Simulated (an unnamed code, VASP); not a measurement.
**LuH3: VASP beside the unnamed code**

File INCAR:

```
PREC     = Accurate       # precision mode
ENCUT    = 520            # plane-wave cutoff, eV
EDIFF    = 1E-6           # SCF threshold, eV
ISMEAR   = -1             # smearing method
SIGMA    = 0.15           # smearing width, eV
LREAL    = False          # projectors in reciprocal space
LASPH    = True           # aspherical terms in the spheres
NELM     = 60             # most SCF steps
ALGO     = Normal         # electronic algorithm
ISIF     = 2              # what is computed and relaxed
LWAVE    = False          # write WAVECAR
LCHARG   = False          # write CHGCAR
GGA      = PS             # functional
IVDW     = 12             # dispersion correction
NBANDS   = 22             # bands
```

The input KPOINTS:

```
Automatic mesh
0
Gamma
  11 11 11
```

POSCAR

```
LuH3
1.0
   -1.6740810000      1.6740810000      2.7822020000
    1.6740810000     -1.6740810000      2.7822020000
    1.6740810000      1.6740810000     -2.7822020000
Lu H
1 3
Direct
    0.0000000000      0.0000000000      0.0000000000
    0.7500000000      0.2500000000      0.5000000000
    0.2455071558      0.7455071558      0.5000000000
    0.5000000000      0.5000000000      0.0000000000
```

Input for the unnamed code:

```yaml
crystal:
  lattice:
    - [-1.674081, 1.674081, 2.782202]
    - [1.674081, -1.674081, 2.782202]
    - [1.674081, 1.674081, -2.782202]
  atoms:
    - { symbol: Lu, position: [0.0, 0.0, 0.0] }
    - { symbol: H, position: [0.75, 0.25, 0.5] }
    - { symbol: H, position: [0.24550715584274616, 0.7455071558427462, 0.5] }
    - { symbol: H, position: [0.5, 0.5, 0.0] }
basis:
  ecutwfc: 557.833418042754
kpoints:
  mp_grid:
    grid: [11, 11, 11]
    shift: [0.0, 0.0, 0.0]
hamiltonian:
  xc: pbesol
  dispersion: d3bj
scf:
  convergence:
    dr2_threshold: 1.0e-09
  occupations:
    method: fermi_dirac
    width: 0.15
output:
  forces: true
```

Alike in both runs: task single point; functional PBEsol; dispersion D3(BJ); k mesh 11 × 11 × 11; occupations fermi-dirac, width 0.15 eV; no spin polarisation.

```csv
,VASP,unnamed code
version,VASP 6.6.1,unnamed code
potentials or method,"VASP PAW PBE potentials, release 64 (Lu, H), cutoff 520 eV","plane waves, PAW"
valence electrons in the cell,28,28
```

|  | VASP | unnamed code | unnamed code less VASP |
| --- | --- | --- | --- |
| rms of the force components (eV/Å) | 0.030 | 0.030 | -0.0005 |

VASP's potentials were made for PBE, not for PBEsol. Atom by atom the forces differ by 0.001 eV/Å (rms over components).

Neither program's run includes spin-orbit coupling.
